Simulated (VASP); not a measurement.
ZnCd3Se3S:

```
CELL_PARAMETERS angstrom
3.66536 0.00000 0.00000
0.00000 3.66536 0.00000
0.00000 0.00000 11.75177
ATOMIC_POSITIONS crystal
Zn 0.50000 0.50000 0.00000
Cd 0.50000 0.50000 0.26817
Cd 0.00000 0.00000 0.50000
Cd 0.50000 0.50000 0.73183
Se 0.00000 0.00000 0.27111
Se 0.50000 0.50000 0.50000
Se 0.00000 0.00000 0.72889
S 0.00000 0.00000 0.00000
```

The cell was generated, and may not be a known phase.

- Program: VASP 6.6.1
- Task: relaxation of cell and atoms
- Functional: PBE
- Potentials or basis: VASP PAW PBE potentials, release 64 (Zn, Cd, Se, S)
- Cutoff: 500 eV
- k mesh: 3 × 3 × 1
- Occupations: gaussian, width 0.15 eV
- Spin: no spin polarisation

At the start: pressure 17.8 GPa; volume 19.74 Å³/atom.

Problem. How do energy, volume and symmetry change on relaxing?

Solution. Over 20 steps the energy falls by 242.4 meV/atom and the volume is 26.55 Å³/atom (+34.5 %); space group P4/mmm (No. 123, to 0.1 Å) before and after.

Step by step:
```tsv
step	energy change (eV)	largest force (eV/Å)	pressure (GPa)	volume (Å³)
1	0.0000	0.4379	17.81	157.88
2	-1.2513	0.4959	-4.30	213.46
3	-1.5963	0.2504	0.25	191.68
4	-1.5962	0.2595	0.04	192.40
5	-1.6370	0.3148	-0.02	193.55
6	-1.7277	0.3505	0.08	196.83
7	-1.6764	0.2929	1.34	202.68
8	-1.7476	0.3328	0.39	198.90
9	-1.7819	0.3328	-0.18	202.24
10	-1.8178	0.3422	-1.15	209.08
11	-1.8540	0.2998	-0.70	208.06
12	-1.9037	0.1341	0.84	205.02
13	-1.9207	0.1143	0.54	207.50
14	-1.9214	0.1337	0.47	208.15
15	-1.9279	0.0885	-0.05	210.58
16	-1.9283	0.1016	-0.21	211.36
17	-1.9320	0.1034	-0.09	211.37
18	-1.9333	0.1059	0.04	211.38
19	-1.9352	0.0923	0.02	211.63
20	-1.9388	0.0414	-0.02	212.36
```

Final structure:
```yaml
crystal:
  lattice:
    - [3.90521, 0.00000, 0.00000]
    - [0.00000, 3.90521, 0.00000]
    - [0.00000, 0.00000, 13.92463]
  atoms:
    - { symbol: Zn, position: [0.50000, 0.50000, 0.00000] }
    - { symbol: Cd, position: [0.50000, 0.50000, 0.29732] }
    - { symbol: Cd, position: [0.00000, 0.00000, 0.50000] }
    - { symbol: Cd, position: [0.50000, 0.50000, 0.70268] }
    - { symbol: Se, position: [0.00000, 0.00000, 0.29220] }
    - { symbol: Se, position: [0.50000, 0.50000, 0.50000] }
    - { symbol: Se, position: [0.00000, 0.00000, 0.70780] }
    - { symbol: S, position: [0.00000, 0.00000, 0.00000] }
```

Caveat: the k points lie up to 0.54 Å⁻¹ apart in the final cell, too coarse for converged energies and pressures of a metal; the volume moved by over 15 % at a fixed basis, so the end points are rough; the relaxation stopped at a loose force limit of 0.08 eV/Å, so its end isn't a converged minimum.

Cost: the PBE cell relaxation behind this (8 atoms in its input) needed 16 min of wall time on one MPI rank of Intel Xeon 8481C. Launch command: `mpirun -np 1 vasp_std > vasp.out`. The host was shared, so the time is rough.
